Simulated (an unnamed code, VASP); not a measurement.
## One calculation of CdInS2, two programs

```
Cd In S
1.0
     3.69468    0.00000    0.00000
    -1.84734    3.19968    0.00000
     0.00000    0.00000    7.47618
Cd In S
1 1 2
Direct
  0.00000 0.00000 0.00000
  0.00000 0.00000 0.50000
  0.66667 0.33333 0.77007
  0.33333 0.66667 0.22993
```

Alike in both runs: task single point; functional PBE; k mesh 12 × 12 × 6; occupations gaussian, width 0.15 eV; no spin polarisation.

|  | VASP | unnamed code |
| --- | --- | --- |
| version | VASP 6.6.1 | unnamed code |
| potentials or method | VASP PAW PBE potentials, release 64 (Cd, In_d, S) | scalar-relativistic, plane waves, PAW |
| plane-wave cutoff (eV) | 520 | 420 |
| valence electrons in the cell | 37 | 45 |

The unnamed code gave:

* gap on the k mesh at the Fermi level (eV): none
* pressure (GPa): -0.4
* traceless stress, the component that is largest in VASP (GPa): -8.92
* rms of the force components (eV/Å): 0.168

Task: Estimate VASP's values.

Result: gap on the k mesh at the Fermi level (eV): none; pressure (GPa): -0.2; traceless stress, the component that is largest in VASP (GPa): -8.88; rms of the force components (eV/Å): 0.181.

Atom by atom the forces differ by 0.013 eV/Å (rms over components). A gap of «none» marks a metal or a gap that the smearing closes. With one functional, cell and mesh, what is left measures potentials, basis and numerics. VASP's potentials hold 37 valence electrons a cell and the unnamed code's 45, so a difference there can come from the potentials and not from the codes.

How long it took:

- unnamed code: 8 s of wall time on 2 threads of an Intel Xeon at 2.7 GHz, started by `dft run input.yaml --threads 2 --pin off --max-ram 4096MiB --backend cpu --events-out ev --progress --plain --runs-dir out`.

Each run was timed once on a host shared with other jobs, which can slow it. A run may also have computed things that aren't shown. The unnamed code was a development build.
